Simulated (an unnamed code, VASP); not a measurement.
## HfGe: VASP beside the unnamed code

File INCAR:

```
ALGO = Normal
EDIFF = 1E-6
ENCUT = 500
GGA = PS
GGA_COMPAT = False
ISIF = 2
ISMEAR = -1
LASPH = True
LCHARG = False
LREAL = False
LWAVE = False
NBANDS = 19
NELM = 120
PREC = Accurate
SIGMA = 0.05
```

File KPOINTS:

```
k-points
0
Gamma
  13 13 13
```

Contents of POSCAR:

```
HfGe
1.0
    3.3077596608      0.0000000000      0.0000000000
    0.0000000000      3.3077596608      0.0000000000
    0.0000000000      0.0000000000      3.3077596608
Hf Ge
1 1
Direct
    0.0000000000      0.0000000000      0.0000000000
    0.5000000000      0.5000000000      0.5000000000
```

Input for the unnamed code:

```yaml
crystal:
  lattice:
    - [3.3077596608, 0.0, 0.0]
    - [0.0, 3.3077596608, 0.0]
    - [0.0, 0.0, 3.3077596608]
  atoms:
    - { symbol: Hf, position: [0.0, 0.0, 0.0] }
    - { symbol: Ge, position: [0.5, 0.5, 0.5] }
kpoints:
  mp_grid: { grid: [13, 13, 13] }
  band_path:
    path:
      - [0.0, 0.0, 0.0]
      - [0.0, 0.5, 0.0]
      - [0.5, 0.5, 0.0]
      - [0.0, 0.0, 0.0]
      - [0.5, 0.5, 0.5]
      - [0.0, 0.5, 0.0]
      - [0.5, 0.5, 0.5]
      - [0.5, 0.5, 0.0]
    npoints: 14
scf:
  occupations: { method: fermi_dirac, width: 0.05 }
hamiltonian:
  xc: pbesol
  pseudopotentials: { kind: all_electron, lapw: { basis_error: 0.001 } }
output:
  forces: true
  stress: true
  eigenvalues: true
  populations: true
  dos: { projected: true, de: 0.2, e_range: [-14, 8] }
```

Alike in both runs: task single point; functional PBEsol; k mesh 13 × 13 × 13; occupations fermi-dirac, width 0.05 eV; no spin polarisation.

|  | VASP | unnamed code |
| --- | --- | --- |
| version | VASP 6.6.1 | unnamed code |
| potentials or method | VASP PAW PBE potentials, release 64 (Hf_pv, Ge_d), cutoff 500 eV | all-electron LAPW, scalar-relativistic |

|  | VASP | unnamed code | unnamed code less VASP |
| --- | --- | --- | --- |
| pressure (GPa) | -0.3 | 0.1 | +0.37 |

VASP's potentials were made for PBE, not for PBEsol. The unnamed code ran all-electron here, and VASP with PAW potentials.

Neither program's run includes spin-orbit coupling.

Time and hardware:

|  | VASP | unnamed code |
| --- | --- | --- |
| wall time | not given | 42 s |
| run on | 1 core | 1 thread |
| processor | Intel Xeon 8259CL | Arm Neoverse V1 |
| launch command | `mpirun -np 1 vasp_std > vasp.out` | `dft run input.yaml --threads 1 --pin off --max-ram 2048MiB --backend cpu --events-out ev --progress --plain --runs-dir out` |

Each time is that of a single run on a host shared with other jobs, which can slow it. A run may also have computed things that aren't shown. The unnamed code was a development build.
